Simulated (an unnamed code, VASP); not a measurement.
# Br in VASP and in the unnamed code

```
Br
1.0
     3.91254    0.00000    0.00000
     0.00000    4.82394    0.00000
     0.00000    0.00000    6.98654
Br
3
Direct
  0.50000 0.50000 0.17252
  0.50000 0.50000 0.82748
  0.00000 0.50000 0.50000
```

Alike in both runs: functional PBE; k mesh 12 × 10 × 8; occupations gaussian, width 0.1 eV; no spin polarisation.

The unnamed code relaxed the structure, and its values are those at the end. VASP's run is a single point on that final structure, the one shown.

```csv
,VASP,unnamed code
version,VASP 6.6.1,unnamed code
potentials or method,"VASP PAW PBE potentials, release 64 (Br)","scalar-relativistic, plane waves, PAW"
plane-wave cutoff (eV),520,420
valence electrons in the cell,21,21
```

|  | VASP | unnamed code | unnamed code less VASP |
| --- | --- | --- | --- |
| gap on the k mesh at the Fermi level (eV) | none | none | - |
| pressure (GPa) | 0.0 | 0.0 | 0.00 |

A gap of «none» marks a metal or a gap that the smearing closes.

Cost of the runs:

|  | VASP | unnamed code |
| --- | --- | --- |
| wall time | not given | 166 s |
| run on | 1 core | 1 thread |
| processor | virtual AMD Turin | Arm Neoverse V2 |
| launch command | `mpirun -np 1 vasp_std > vasp.out` | `dft run input.yaml --threads 1 --pin off --max-ram 2560MiB --backend cpu --events-out ev --progress --plain --runs-dir out` |

Each time is that of a single run on a host shared with other jobs, which can slow it. The unnamed code's time covers its whole relaxation, of 8 steps. The unnamed code was a development build. These times show the scale of the cost.
